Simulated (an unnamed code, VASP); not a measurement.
One calculation of CaIrCl3, two programs

File INCAR:

```
ALGO     = Normal         # electronic algorithm
EDIFF    = 1E-6           # SCF threshold, eV
EDIFFG   = -0.01          # ionic threshold
ENCUT    = 600            # plane-wave cutoff, eV
GGA      = PE             # functional
IBRION   = 2              # ionic algorithm
ISIF     = 3              # what is computed and relaxed
ISMEAR   = -1             # smearing method
LASPH    = True           # aspherical terms in the spheres
LCHARG   = False          # write CHGCAR
LREAL    = False          # projectors in reciprocal space
LWAVE    = False          # write WAVECAR
NELM     = 100            # most SCF steps
NSW      = 60             # ionic steps
PREC     = Accurate       # precision mode
SIGMA    = 0.021          # smearing width, eV
```

Contents of KPOINTS:

```
k-points
0
Gamma
  4 4 4
```

The input POSCAR:

```
CaIrCl3
1.0
    4.7678550000      0.0000000000      0.0000000000
    0.0000000000      4.7678550000      0.0000000000
    0.0000000000      0.0000000000      4.7678550000
Ca Ir Cl
1 1 3
Direct
    0.5000000000      0.5000000000      0.5000000000
    0.0000000000      0.0000000000      0.0000000000
    0.0000000000      0.5000000000      0.0000000000
    0.5000000000      0.0000000000      0.0000000000
    0.0000000000      0.0000000000      0.5000000000
```

Input for the unnamed code:

```yaml
crystal:
  lattice:
    - [4.767855, 0.0, 0.0]
    - [0.0, 4.767855, 0.0]
    - [0.0, 0.0, 4.767855]
  atoms:
    - { symbol: Ca, position: [0.5, 0.5, 0.5] }
    - { symbol: Ir, position: [0.0, 0.0, 0.0] }
    - { symbol: Cl, position: [0.0, 0.5, 0.0] }
    - { symbol: Cl, position: [0.5, 0.0, 0.0] }
    - { symbol: Cl, position: [0.0, 0.0, 0.5] }
  symmetry: { tolerance: 0.0003 }
kpoints:
  mp_grid: { grid: [4, 4, 4], shift: [0, 0, 0] }
magnetization:
  spin_polarized: false
scf:
  occupations: { method: fermi_dirac, width: 0.021 }
hamiltonian:
  pseudopotentials: { kind: paw }
  xc: pbe
basis:
  ecutwfc: 420
output:
  forces: true
  stress: true
  eigenvalues: true
  write_density: true
  write_potential: true
  elf: true
  volumetric_format: npy
relax:
  max_steps: 40
  cell: {}
```

Alike in both runs: task relaxation of cell and atoms; functional PBE; k mesh 4 × 4 × 4; occupations fermi-dirac, width 0.021 eV; no spin polarisation.

|  | VASP | unnamed code |
| --- | --- | --- |
| version | VASP 6.6.1 | unnamed code |
| potentials or method | VASP PAW PBE potentials, release 64 (Ca_sv, Ir, Cl) | PAW plane waves |
| plane-wave cutoff (eV) | 600 | 420 |
| valence electrons in the cell | 40 | 48 |

```tsv
	VASP	unnamed code	unnamed code less VASP
gap on the k mesh at the Fermi level, each at its own relaxed structure (eV)	none	none	-
relaxed volume (Å³/atom)	23.23	23.15	-0.080
relaxed length of the cell vector where the two differ most in proportion (Å)	4.879	4.874	-0.0056
```

A gap of «none» marks a metal or a gap that the smearing closes. VASP's potentials hold 40 valence electrons a cell and the unnamed code's 48, so a difference there can come from the potentials and not from the codes.

Spin-orbit coupling is off throughout. Noted on VASP's run: the highest band is partly filled, so the run has too few bands.

Time and hardware:

- unnamed code: 16 s of wall time on 1 thread of an AMD EPYC 7R43 (Zen 3), started by `dft run input.yaml --threads 1 --pin off --max-ram 2560MiB --backend cpu --events-out ev --progress --plain --runs-dir out`.

Each time is that of a single run on a shared host, so it is rough. The unnamed code's time covers its whole relaxation, of 5 steps. The unnamed code was a development build.
